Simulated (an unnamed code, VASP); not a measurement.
**One calculation of InAs, two programs**

```
In As
1.0
     0.00000    3.01326    3.01326
     3.01326    0.00000    3.01326
     3.01326    3.01326    0.00000
In As
1 1
Direct
  0.25000 0.25000 0.25000
  0.00000 0.00000 0.00000
```

Alike in both runs: functional LDA; k mesh 10 × 10 × 10; occupations fermi-dirac, width 0.15 eV; no spin polarisation.

The unnamed code relaxed the structure, and its values are those at the end. VASP's run is a single point on that final structure, the one shown.

```csv
,VASP,unnamed code
version,VASP 6.6.1,unnamed code
potentials or method,"VASP PAW LDA potentials, release 64 (In_d, As), cutoff 520 eV","scalar-relativistic, plane waves, PAW"
valence electrons in the cell,18,28
```

|  | VASP | unnamed code | unnamed code less VASP |
| --- | --- | --- | --- |
| gap on the k mesh at the Fermi level (eV) | none | none | - |
| pressure (GPa) | 0.1 | 0.0 | -0.15 |

LDA's correlation is that of Perdew and Zunger in VASP and of Perdew and Wang (1992) in the unnamed code. A gap of «none» marks a metal or a gap that the smearing closes. VASP's potentials hold 18 valence electrons a cell and the unnamed code's 28, so a difference there can come from the potentials and not from the codes.

Run times:

- unnamed code: 2.9 s of wall time on 4 threads of an Intel Xeon 6975P-C (Granite Rapids), started by `dft run input.yaml --threads 4 --pin off --max-ram 10240MiB --backend cpu --events-out ev --progress --plain --runs-dir out`.

Each time is that of a single run on a host shared with other jobs, which can slow it. The unnamed code's time covers its whole relaxation, of 3 steps. The unnamed code was a development build. These times show the scale of the cost.
